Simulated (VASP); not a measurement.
# H2 in VASP: single point with PBEsol

Aim: the single point of H2 with PBEsol.

Program: VASP 6.6.1. These are calculated values, not measurements. Logs are shortened: lines on timing, memory, paths and dates and some standing lists are left out, and cuts for length are marked.

## (1) The cell of the first run

The cell holds a molecule in a box, 2 atoms: a = 9.000 Å, b = 9.500 Å, c = 10.000 Å, α = 90.00°, β = 90.00°, γ = 90.00°.

## (2) Single point, PBEsol

INCAR

```
SYSTEM = H
ALGO     = Normal         ! electronic algorithm
EDIFF    = 1E-6           ! SCF threshold, eV
ENCUT    = 400            ! plane-wave cutoff, eV
GGA      = PS             ! functional
GGA_COMPAT= .False.      
ISIF     = 2              ! what is computed and relaxed
ISMEAR   = -1             ! smearing method
LASPH    = .True.         ! aspherical terms in the spheres
LCHARG   = .False.        ! write CHGCAR
LREAL    = .False.        ! projectors in reciprocal space
LWAVE    = .False.        ! write WAVECAR
NBANDS   = 8              ! bands
NELM     = 120            ! most SCF steps
NELMDL   = -8           
PREC     = Accurate       ! precision mode
SIGMA    = 0.02           ! smearing width, eV
```

KPOINTS

```
k-points
0
Gamma
  1 1 1
  0 0 0
```

POSCAR

```
H
1.0
    9.0000000000      0.0000000000      0.0000000000
    0.0000000000      9.5000000000      0.0000000000
    0.0000000000      0.0000000000     10.0000000000
H
2
Direct
    0.5000000000      0.5000000000      0.4621099908
    0.5000000000      0.5000000000      0.5378900092
```

Potentials or basis: VASP PAW PBE potentials, release 64 (H).

Started as:

```console
$ cat potpaw_PBE.64/H/POTCAR > POTCAR
$ mpirun -np 1 vasp_gam > vasp.out
```

OUTCAR:

```text
SYSTEM = H
   EDIFF = 1E-6
   ENCUT = 400
   GGA = PS
   ISIF = 2
   ISMEAR = -1
   LASPH = .True.
   LREAL = .False.
   NELM = 120
   NELMDL = -8
   PREC = Accurate

 ion  position               nearest neighbor table
   1  0.500  0.500  0.462-   2 0.76
   2  0.500  0.500  0.538-   1 0.76

  LATTYP: Found a simple orthorhombic cell.
 ALAT       =     9.0000000000
 B/A-ratio  =     1.0555555556
 C/A-ratio  =     1.1111111111

  Lattice vectors:

 A1 = (   9.0000000000,   0.0000000000,   0.0000000000)
 A2 = (   0.0000000000,   9.5000000000,   0.0000000000)
 A3 = (   0.0000000000,   0.0000000000,  10.0000000000)

Analysis of symmetry for initial positions (statically):
=====================================================================
 Subroutine PRICEL returns:
 Original cell was already a primitive cell.

 Routine SETGRP: Setting up the symmetry group for a
 simple orthorhombic supercell.

 Subroutine GETGRP returns: Found  8 space group operations
 (whereof  8 operations were pure point group operations)
 out of a pool of  8 trial point group operations.

The static configuration has the point symmetry D_2h.

Analysis of symmetry for dynamics (positions and initial velocities):
=====================================================================
 Subroutine PRICEL returns:
 Original cell was already a primitive cell.

 Routine SETGRP: Setting up the symmetry group for a
 simple orthorhombic supercell.

 Subroutine GETGRP returns: Found  8 space group operations
 (whereof  8 operations were pure point group operations)
 out of a pool of  8 trial point group operations.

The dynamic configuration has the point symmetry D_2h.

 Subroutine INISYM returns: Found  8 space group operations
 (whereof  8 operations are pure point group operations),
 and found     1 'primitive' translations

----------------------------------------------------------------------------------------

                                     Primitive cell

  volume of cell :     855.0000

  direct lattice vectors                    reciprocal lattice vectors
     9.000000000  0.000000000  0.000000000     0.111111111  0.000000000  0.000000000
     0.000000000  9.500000000  0.000000000     0.000000000  0.105263158  0.000000000
     0.000000000  0.000000000 10.000000000     0.000000000  0.000000000  0.100000000

  length of vectors
     9.000000000  9.500000000 10.000000000     0.111111111  0.105263158  0.100000000

  position of ions in fractional coordinates (direct lattice)
     0.500000000  0.500000000  0.462109991
     0.500000000  0.500000000  0.537890009

  ion indices of the primitive-cell ions
   primitive index   ion index
                 1           1
                 2           2

----------------------------------------------------------------------------------------

 KPOINTS: k-points

Automatic generation of k-mesh.
 Grid dimensions read from file:
 generate k-points for:    1    1    1

 Generating k-lattice:

  Cartesian coordinates                     Fractional coordinates (reciprocal lattice)
     0.111111111  0.000000000  0.000000000     1.000000000  0.000000000  0.000000000
     0.000000000  0.105263158  0.000000000     0.000000000  1.000000000  0.000000000
     0.000000000  0.000000000  0.100000000     0.000000000  0.000000000  1.000000000

  Length of vectors
     0.111111111  0.105263158  0.100000000

  Shift w.r.t. Gamma in fractional coordinates (k-lattice)
     0.000000000  0.000000000  0.000000000

 Subroutine IBZKPT returns following result:
 ===========================================

 Found      1 irreducible k-points:

 Following reciprocal coordinates:
            Coordinates               Weight
  0.000000  0.000000  0.000000      1.000000
   k-points           NKPTS =      1   k-points in BZ     NKDIM =      1   number of bands    NBANDS=      8
   number of dos      NEDOS =    301   number of ions     NIONS =      2
   total plane-waves  NPLWV = 268800
   dimension x,y,z NGX =    60 NGY =   64 NGZ =   70
   dimension x,y,z NGXF=   120 NGYF=  128 NGZF=  140
   ions per type =               2
   NGX,Y,Z   is equivalent  to a cutoff of  11.08, 11.20, 11.64 a.u.
   NGXF,Y,Z  is equivalent  to a cutoff of  22.17, 22.40, 23.27 a.u.
 SYSTEM =  H
   PREC   = accura    normal or accurate (medium, high low for compatibility)
   ISTART =      0    job   : 0-new  1-cont  2-samecut
   ICHARG =      2    charge: 1-file 2-atom 10-const
   ISPIN  =      1    spin polarized calculation?
   LNONCOLLINEAR =      F non collinear calculations
   LSORBIT =      F    spin-orbit coupling
   LASPH  =      T    aspherical Exc in radial PAW
   ENCUT  =  400.0 eV  29.40 Ry    5.42 a.u.  14.68 15.49 16.31*2*pi/ulx,y,z
   NELM   =    120;   NELMIN=  2; NELMDL= -8     # of ELM steps
   EDIFF  = 0.1E-05   stopping-criterion for ELM
   LREAL  =      F    real-space projection
   EDIFFG = 0.1E-04   stopping-criterion for IOM
   NSW    =      0    number of steps for IOM
   IBRION =     -1    ionic relax: 0-MD 1-quasi-New 2-CG
   NFREE  =      0    steps in history (QN), initial steepest desc. (CG)
   ISIF   =      2    stress and relaxation
   ISYM   =      2    0-nonsym 1-usesym 2-fastsym
   POTIM  = 0.5000    time-step for ionic-motion
   TEBEG  =    0.0;   TEEND  =   0.0 temperature during run
   PSTRESS=    0.0 pullay stress
   NELECT =       2.0000    total number of electrons
   NUPDOWN=      -1.0000    fix difference up-down
   EMIN   =  10.00;   EMAX   =-10.00  energy-range for DOS
   EFERMI =   0.00;   METHOD = LEGACY
   ISMEAR =    -1;   SIGMA  =   0.02  broadening in eV -4-tet -1-fermi 0-gaus
   EFERMI_NEDOS =   21; number of points for ismear=-14 and -15
   IALGO  =     38    algorithm
   IMIX   =      4    mixing-type and parameters
     AMIX     =   0.40;   BMIX     =  1.00
     AMIX_MAG =   1.60;   BMIX_MAG =  1.00
  volume/ion in A,a.u.               =     427.50      2884.91
  Fermi-wavevector in a.u.,A,eV,Ry     =   0.217318  0.410672  0.642565  0.047227
  Thomas-Fermi vector in A             =   0.994036
   LORBIT       =      0    0 simple, 1 ext, 2 COOP (PROOUT), +10 PAW based schemes
   GGA     = PS    functional components
   LHFCALC =     F    Hartree Fock is set to
   AEXX    =    0.0000 exact exchange contribution
   IVDW    =     0    specifies the selected vdW correction
   LEPSILON=     F    determine dielectric tensor
   LRPA    =     F    only Hartree local field effects (RPA)
 non-spin polarized calculation
  energy-cutoff  :      400.00
  volume of cell :      855.00
 maximum number of plane-waves:      7758
 NGX is ok and might be reduce to    60

 number of electron       1.9999998 magnetization

 Free energy of the ion-electron system (eV)
  ---------------------------------------------------
  ext. energy  EPLUGINS =         0.00000000
  ---------------------------------------------------
  free energy    TOTEN  =        -6.50353368 eV

  energy without entropy =       -6.50353368  energy(sigma->0) =       -6.50353368

 E-fermi :  -9.6102     XC(G=0):  -0.4283

 val. band max:      -10.1031145489   @ k =   0.0000   0.0000   0.0000
 cond. band min:      -0.1690095150   @ k =   0.0000   0.0000   0.0000
 fundamental gap:      9.9341050339
 Fermi energy:        -9.6102297904

 k-point     1 :       0.0000    0.0000    0.0000
  band No.  band energies     occupation
      1     -10.1031      2.00000
      2      -0.1690      0.00000
      3       0.4257      0.00000
      4       1.0749      0.00000
      5       1.2077      0.00000
      6       1.3626      0.00000
      7       1.5294      0.00000
      8       1.7251      0.00000

------------------------ aborting loop because EDIFF is reached ----------------------------------------

  FORCE on cell =-STRESS in cart. coord.  units (eV):
  Direction    XX          YY          ZZ          XY          YZ          ZX
  --------------------------------------------------------------------------------------
  -------------------------------------------------------------------------------------
  Total       -0.1132414     -0.1107971     -0.1118895      0.0000000      0.0000000      0.0000000
  in kB       -0.2122022     -0.2076218     -0.2096687      0.0000000      0.0000000      0.0000000
  external PRESSURE =      -0.2098309 kB  Pullay stress =       0.0000000 kB

 VOLUME and BASIS-vectors are now :
 -----------------------------------------------------------------------------
  energy-cutoff  :      400.00
  volume of cell :      855.00
      direct lattice vectors                 reciprocal lattice vectors
     9.000000000  0.000000000  0.000000000     0.111111111  0.000000000  0.000000000
     0.000000000  9.500000000  0.000000000     0.000000000  0.105263158  0.000000000
     0.000000000  0.000000000 10.000000000     0.000000000  0.000000000  0.100000000

 POSITION                                       TOTAL-FORCE (eV/Angst)
 -----------------------------------------------------------------------------------
      4.50000      4.75000      4.62110         0.000000      0.000000     -0.044050
      4.50000      4.75000      5.37890         0.000000     -0.000000      0.044050
 -----------------------------------------------------------------------------------
    total drift:                                0.000000      0.000000      0.000000

  FREE ENERGIE OF THE ION-ELECTRON SYSTEM (eV)
  ---------------------------------------------------
  free  energy   TOTEN  =        -6.5035336809 eV

  energy  without entropy=       -6.5035336809  energy(sigma->0) =       -6.50353368
```

It took 21 s on 1 thread of Intel Xeon 8481C, shared host; peak memory 0.51 GiB.

Results:

```yaml
Free_energy: -6.5035 eV
Largest_force: 0.044 eV/Å
Gap_between_the_frontier_levels: 9.93 eV
```

Forces on the atoms (eV/Å):
```
H    0.000  0.000 -0.044
H    0.000  0.000  0.044
```

Caveat: the PAW data sets were made with another functional, which shifts forces and pressure a little.
